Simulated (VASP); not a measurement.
# Ge (Fmmm) in VASP: single point with PBEsol

Aim: the single point of Ge with PBEsol.

Program: VASP 6.6.1. These are calculated values, not measurements. Logs are shortened: lines on timing, memory, paths and dates and some standing lists are left out, and cuts for length are marked.

### Step 1. The cell of the first run

It takes space group Fmmm (No. 69, orthorhombic). The conventional cell has a = 5.187 Å, b = 5.714 Å, c = 9.943 Å, α = 90.00°, β = 90.00°, γ = 90.00°. Within 3.5 Å of Ge (site symmetry mm2) lie 8 Ge at 2.65 to 3.04 Å. Ge (site symmetry m2m) has 8 Ge at 2.60 to 3.11 Å within 3.4 Å.

### Step 2. Single point, PBEsol

Input file INCAR:

```
SYSTEM = Ge
ALGO = Normal ; EDIFF = 1E-7
ENCUT = 520 ; GGA = PS
ISIF = 2 ; ISMEAR = 0
LASPH = .True. ; LCHARG = .True.
LELF = .True. ; LREAL = .False.
LVHAR = .True. ; LWAVE = .False.
NBANDS = 66 ; NELM = 100
PREC = Accurate ; SIGMA = 0.1
```

Input file KPOINTS:

```
k-points
0
Gamma
  8 8 6
  0 0 0
```

Input file POSCAR:

```
Ge
1.0
    4.9713426905     -2.8570545029      0.0000000000
    4.9713426905      2.8570545029      0.0000000000
    0.0000000000      0.0000000000      5.1870250377
Ge
8
Direct
    0.2765941943      0.2765941943      0.5000000000
    0.7765941943      0.7765941943      0.0000000000
    0.7234058057      0.7234058057      0.5000000000
    0.2234058057      0.2234058057      0.0000000000
    0.7277386305      0.2722613695      0.9999824773
    0.2722613695      0.7277386305      0.0000175227
    0.7722613695      0.2277386305      0.4999824773
    0.2277386305      0.7722613695      0.5000175227
```

Potentials or basis: VASP PAW PBE potentials, release 64 (Ge_d).

Launch:

```console
> cat potpaw_PBE.64/Ge_d/POTCAR > POTCAR
> mpirun -np 1 vasp_std > vasp.out
```

OUTCAR:

```text
SYSTEM = Ge
   EDIFF = 1E-7
   ENCUT = 520
   GGA = PS
   ISIF = 2
   ISMEAR = 0
   LASPH = .True.
   LREAL = .False.
   NELM = 100
   PREC = Accurate

 ion  position               nearest neighbor table
   1  0.277  0.277  0.500-   4 2.65   4 2.65   8 2.71   7 2.71   3 2.91   3 2.91
   2  0.777  0.777  0.000-   3 2.65   3 2.65   6 2.71   5 2.71   4 2.91   4 2.91
   3  0.723  0.723  0.500-   2 2.65   2 2.65   8 2.71   7 2.71   1 2.91   1 2.91
   4  0.223  0.223  0.000-   1 2.65   1 2.65   6 2.71   5 2.71   2 2.91   2 2.91
   5  0.728  0.272  1.000-   6 2.60   7 2.61   7 2.61   4 2.71   2 2.71
   6  0.272  0.728  0.000-   5 2.60   8 2.61   8 2.61   4 2.71   2 2.71
   7  0.772  0.228  0.500-   8 2.60   5 2.61   5 2.61   3 2.71   1 2.71
   8  0.228  0.772  0.500-   7 2.60   6 2.61   6 2.61   3 2.71   1 2.71

  LATTYP: Found a base centered orthorhombic cell.
 ALAT       =     5.7141090058
 B/A-ratio  =     1.7400237501
 C/A-ratio  =     0.9077574531

  Lattice vectors:

 A1 = (  -4.9713426905,  -2.8570545029,   0.0000000000)
 A2 = (   4.9713426905,  -2.8570545029,   0.0000000000)
 A3 = (   0.0000000000,   0.0000000000,   5.1870250377)

Analysis of symmetry for initial positions (statically):
=====================================================================
 Subroutine PRICEL returns:
 Original cell was already a primitive cell.

 Routine SETGRP: Setting up the symmetry group for a
 base centered orthorhombic supercell.

 Subroutine GETGRP returns: Found  8 space group operations
 (whereof  4 operations were pure point group operations)
 out of a pool of  8 trial point group operations.

The static configuration has the point symmetry C_2h.
 The point group associated with its full space group is D_2h.

Analysis of symmetry for dynamics (positions and initial velocities):
=====================================================================
 Subroutine PRICEL returns:
 Original cell was already a primitive cell.

 Routine SETGRP: Setting up the symmetry group for a
 base centered orthorhombic supercell.

 Subroutine GETGRP returns: Found  8 space group operations
 (whereof  4 operations were pure point group operations)
 out of a pool of  8 trial point group operations.

The dynamic configuration has the point symmetry C_2h.
 The point group associated with its full space group is D_2h.

 Subroutine INISYM returns: Found  8 space group operations
 (whereof  4 operations are pure point group operations),
 and found     1 'primitive' translations

----------------------------------------------------------------------------------------

                                     Primitive cell

  volume of cell :     147.3468

  direct lattice vectors                    reciprocal lattice vectors
     4.971342691 -2.857054503  0.000000000     0.100576450 -0.175005412  0.000000000
     4.971342691  2.857054503  0.000000000     0.100576450  0.175005412  0.000000000
     0.000000000  0.000000000  5.187025038     0.000000000  0.000000000  0.192788736

  length of vectors
     5.733847624  5.733847624  5.187025038     0.201847756  0.201847756  0.192788736

  position of ions in fractional coordinates (direct lattice)
     0.276594194  0.276594194  0.500000000
     0.776594194  0.776594194  0.000000000
     0.723405806  0.723405806  0.500000000
     0.223405806  0.223405806  0.000000000
     0.727738630  0.272261370  0.999982477
     0.272261370  0.727738630  0.000017523
     0.772261370  0.227738630  0.499982477
     0.227738630  0.772261370  0.500017523

  ion indices of the primitive-cell ions
   primitive index   ion index
                 1           1
                 2           2
                 3           3
                 4           4
                 5           5
                 6           6
                 7           7
                 8           8

----------------------------------------------------------------------------------------

 KPOINTS: k-points

Automatic generation of k-mesh.
 Grid dimensions read from file:
 generate k-points for:    8    8    6

 Generating k-lattice:

  Cartesian coordinates                     Fractional coordinates (reciprocal lattice)
     0.012572056 -0.021875676  0.000000000     0.125000000  0.000000000  0.000000000
     0.012572056  0.021875676  0.000000000     0.000000000  0.125000000  0.000000000
     0.000000000  0.000000000  0.032131456     0.000000000  0.000000000  0.166666667

  Length of vectors
     0.025230969  0.025230969  0.032131456

  Shift w.r.t. Gamma in fractional coordinates (k-lattice)
     0.000000000  0.000000000  0.000000000

 Subroutine IBZKPT returns following result:
 ===========================================

 Found     84 irreducible k-points:

 Following reciprocal coordinates:
            Coordinates               Weight
  0.000000  0.000000  0.000000      1.000000
  0.125000  0.000000  0.000000      4.000000
  0.250000  0.000000  0.000000      4.000000
  0.375000 -0.000000  0.000000      4.000000
  0.500000  0.000000  0.000000      2.000000
  0.125000  0.125000  0.000000      2.000000
[... 16 lines left out ...]
  0.125000  0.000000  0.166667      8.000000
  0.250000  0.000000  0.166667      8.000000
 [... further k-points ...]
   k-points           NKPTS =     84   k-points in BZ     NKDIM =     84   number of bands    NBANDS=     66
   number of dos      NEDOS =    301   number of ions     NIONS =      8
   total plane-waves  NPLWV =  92160
   dimension x,y,z NGX =    48 NGY =   48 NGZ =   40
   dimension x,y,z NGXF=    96 NGYF=   96 NGZF=   80
   ions per type =               8
   NGX,Y,Z   is equivalent  to a cutoff of  13.92, 13.92, 12.82 a.u.
   NGXF,Y,Z  is equivalent  to a cutoff of  27.83, 27.83, 25.64 a.u.
 SYSTEM =  Ge
   PREC   = accura    normal or accurate (medium, high low for compatibility)
   ISTART =      0    job   : 0-new  1-cont  2-samecut
   ICHARG =      2    charge: 1-file 2-atom 10-const
   ISPIN  =      1    spin polarized calculation?
   LNONCOLLINEAR =      F non collinear calculations
   LSORBIT =      F    spin-orbit coupling
   LASPH  =      T    aspherical Exc in radial PAW
   ENCUT  =  520.0 eV  38.22 Ry    6.18 a.u.  10.66 10.66  9.64*2*pi/ulx,y,z
   NELM   =    100;   NELMIN=  2; NELMDL= -5     # of ELM steps
   EDIFF  = 0.1E-06   stopping-criterion for ELM
   LREAL  =      F    real-space projection
   EDIFFG = 0.1E-05   stopping-criterion for IOM
   NSW    =      0    number of steps for IOM
   IBRION =     -1    ionic relax: 0-MD 1-quasi-New 2-CG
   NFREE  =      0    steps in history (QN), initial steepest desc. (CG)
   ISIF   =      2    stress and relaxation
   ISYM   =      2    0-nonsym 1-usesym 2-fastsym
   POTIM  = 0.5000    time-step for ionic-motion
   TEBEG  =    0.0;   TEEND  =   0.0 temperature during run
   PSTRESS=    0.0 pullay stress
   NELECT =     112.0000    total number of electrons
   NUPDOWN=      -1.0000    fix difference up-down
   EMIN   =  10.00;   EMAX   =-10.00  energy-range for DOS
   EFERMI =   0.00;   METHOD = LEGACY
   ISMEAR =     0;   SIGMA  =   0.10  broadening in eV -4-tet -1-fermi 0-gaus
   EFERMI_NEDOS =   21; number of points for ismear=-14 and -15
   IALGO  =     38    algorithm
   IMIX   =      4    mixing-type and parameters
     AMIX     =   0.40;   BMIX     =  1.00
     AMIX_MAG =   1.60;   BMIX_MAG =  1.00
  volume/ion in A,a.u.               =      18.42       124.29
  Fermi-wavevector in a.u.,A,eV,Ry     =   1.494058  2.823359 30.371032  2.232208
  Thomas-Fermi vector in A             =   2.606379
   LORBIT       =      0    0 simple, 1 ext, 2 COOP (PROOUT), +10 PAW based schemes
   GGA     = PS    functional components
   LHFCALC =     F    Hartree Fock is set to
   AEXX    =    0.0000 exact exchange contribution
   IVDW    =     0    specifies the selected vdW correction
   LEPSILON=     F    determine dielectric tensor
   LRPA    =     F    only Hartree local field effects (RPA)
 non-spin polarized calculation
 Gauss-broadening in eV      SIGMA  =   0.10
  energy-cutoff  :      520.00
  volume of cell :      147.35
 maximum number of plane-waves:      3999
 NGX is ok and might be reduce to    48

 number of electron     112.0000076 magnetization

 Free energy of the ion-electron system (eV)
  ---------------------------------------------------
  ext. energy  EPLUGINS =         0.00000000
  ---------------------------------------------------
  free energy    TOTEN  =       -38.06122400 eV

  energy without entropy =      -38.04760771  energy(sigma->0) =      -38.05441586

 E-fermi :   6.6934     XC(G=0): -11.4978

 val. band max:        6.6758386649   @ k =   0.3750   0.3750   0.1667
 cond. band min:       6.6960276739   @ k =  -0.1250   0.1250   0.5000
 fundamental gap:      0.0201890089
 Fermi energy:         6.6933588711

 k-point     1 :       0.0000    0.0000    0.0000
  band No.  band energies     occupation
      1     -17.9889      2.00000
      2     -17.9603      2.00000
      3     -17.9302      2.00000
      4     -17.9263      2.00000
      5     -17.8972      2.00000
      6     -17.8908      2.00000
[... 58 lines left out ...]
     65      13.1919      0.00000
     66      13.4170      0.00000

 k-point     2 :       0.1250    0.0000    0.0000
  band No.  band energies     occupation
      1     -17.9860      2.00000
      2     -17.9596      2.00000
      3     -17.9263      2.00000
      4     -17.9231      2.00000
      5     -17.8928      2.00000
      6     -17.8892      2.00000
[... 58 lines left out ...]
     65      13.0009      0.00000
     66      13.2926      0.00000

 k-point     3 :       0.2500    0.0000    0.0000
  band No.  band energies     occupation
      1     -17.9786      2.00000
      2     -17.9584      2.00000
      3     -17.9156      2.00000
      4     -17.9140      2.00000
      5     -17.8887      2.00000
      6     -17.8834      2.00000
[... 1438 lines left out ...]
     65      12.1380      0.00000
     66      12.7402      0.00000

 k-point    24 :       0.2500    0.0000    0.1667
  band No.  band energies     occupation
      1     -17.9644      2.00000
      2     -17.9457      2.00000
      3     -17.9117      2.00000
      4     -17.9116      2.00000
      5     -17.8898      2.00000
      6     -17.8845      2.00000
[... 58 lines left out ...]
     65      11.7417      0.00000
     66      11.7623      0.00000

 [... further k-points ...]

------------------------ aborting loop because EDIFF is reached ----------------------------------------

  FORCE on cell =-STRESS in cart. coord.  units (eV):
  Direction    XX          YY          ZZ          XY          YZ          ZX
  --------------------------------------------------------------------------------------
  -------------------------------------------------------------------------------------
  Total        0.0134245      0.0170339     -0.0294946      0.0000000      0.0000000      0.0000000
  in kB        0.1459719      0.1852183     -0.3207097      0.0000000      0.0000000      0.0000000
  external PRESSURE =       0.0034935 kB  Pullay stress =       0.0000000 kB

 VOLUME and BASIS-vectors are now :
 -----------------------------------------------------------------------------
  energy-cutoff  :      520.00
  volume of cell :      147.35
      direct lattice vectors                 reciprocal lattice vectors
     4.971342691 -2.857054503  0.000000000     0.100576450 -0.175005412  0.000000000
     4.971342691  2.857054503  0.000000000     0.100576450  0.175005412  0.000000000
     0.000000000  0.000000000  5.187025038     0.000000000  0.000000000  0.192788736

 POSITION                                       TOTAL-FORCE (eV/Angst)
 -----------------------------------------------------------------------------------
      2.75009      0.00000      2.59351         0.001517      0.000000      0.000000
      7.72143      0.00000      0.00000         0.001517      0.000000      0.000000
      7.19260      0.00000      2.59351        -0.001517      0.000000     -0.000000
      2.22125      0.00000      0.00000        -0.001517      0.000000     -0.000000
      4.97134     -1.30132      5.18693        -0.000000     -0.000016      0.000099
      4.97134      1.30132      0.00009        -0.000000      0.000016     -0.000099
      4.97134     -1.55573      2.59342        -0.000000      0.000016      0.000099
      4.97134      1.55573      2.59360        -0.000000     -0.000016     -0.000099
 -----------------------------------------------------------------------------------
    total drift:                                0.000000     -0.000000     -0.000000

  FREE ENERGIE OF THE ION-ELECTRON SYSTEM (eV)
  ---------------------------------------------------
  free  energy   TOTEN  =       -38.0612239988 eV

  energy  without entropy=      -38.0476077144  energy(sigma->0) =      -38.05441586
```

Wall time 23 min (1 thread of Intel Xeon (Emerald Rapids), shared host); peak memory 0.65 GiB.

What came out:

| Property | Result |
| --- | --- |
| Free energy | -38.0612 eV |
| Pressure | 0.0 GPa |
| Band gap on the k mesh | zero (bands 56 and 57 overlap by 3.46 eV) |

Caveat: the PAW data sets were made with another functional, which shifts forces and pressure a little.

The gap in the log of VASP goes by the Fermi energy; the results here count the filled bands.